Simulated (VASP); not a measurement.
Wanted: the native input for a VASP 6.6.1 run.

```
Task                   : single point
Functional             : PBE
Potentials or basis    : VASP PAW PBE potentials, release 64 (Y_sv, Ge_d, S)
Cutoff                 : 520 eV
k mesh                 : 12 × 12 × 8
Occupations            : gaussian, width 0.1 eV
Spin                   : no spin polarisation
Dipole correction      : no
Further INCAR settings : ALGO = Normal; EDIFF = 1e-06; NBANDS = 29
```

The structure of Y2GeS lies in POSCAR:

```
Y2GeS
1.0
    3.9653326847      0.0000000000      0.0000000000
   -1.9826663423      3.4340788394      0.0000000000
    0.0000000000      0.0000000000      7.0084325123
Y Ge S
2 1 1
Direct
    0.3333333333      0.6666666667      0.2445076937
    0.6666666667      0.3333333333      0.7554923063
    0.0000000000      0.0000000000      0.0000000000
    0.0000000000      0.0000000000      0.5000000000
```

The cell was generated, and may not be a known phase.

These files were run (other wordings do the same):

INCAR

```
SYSTEM = Y2GeS
ALGO = Normal ; EDIFF = 1E-6
ENCUT = 520 ; GGA = PE
ISIF = 2 ; ISMEAR = 0
LASPH = .True. ; LCHARG = .False.
LREAL = .False. ; LWAVE = .False.
NBANDS = 29 ; NELM = 60
PREC = Accurate ; SIGMA = 0.1
```

KPOINTS

```
k-points
0
Gamma
  12 12 8
  0 0 0
```

Potentials or basis: VASP PAW PBE potentials, release 64 (Y_sv, Ge_d, S).

Launch:

```bash
$ cat potpaw_PBE.64/Y_sv/POTCAR potpaw_PBE.64/Ge_d/POTCAR potpaw_PBE.64/S/POTCAR > POTCAR
$ mpirun -np 1 vasp_std > vasp.out
```

Results of the run:

* Pressure: 0.0 GPa
* Band gap on the k mesh: zero (bands 21 and 22 overlap by 0.33 eV)

Run time: 6.1 min on 1 thread of Intel(R) Xeon(R) Platinum 8259CL CPU @ 2.50GHz (Skylake/Cascade Lake) (shared host), peak memory 0.5 GiB.
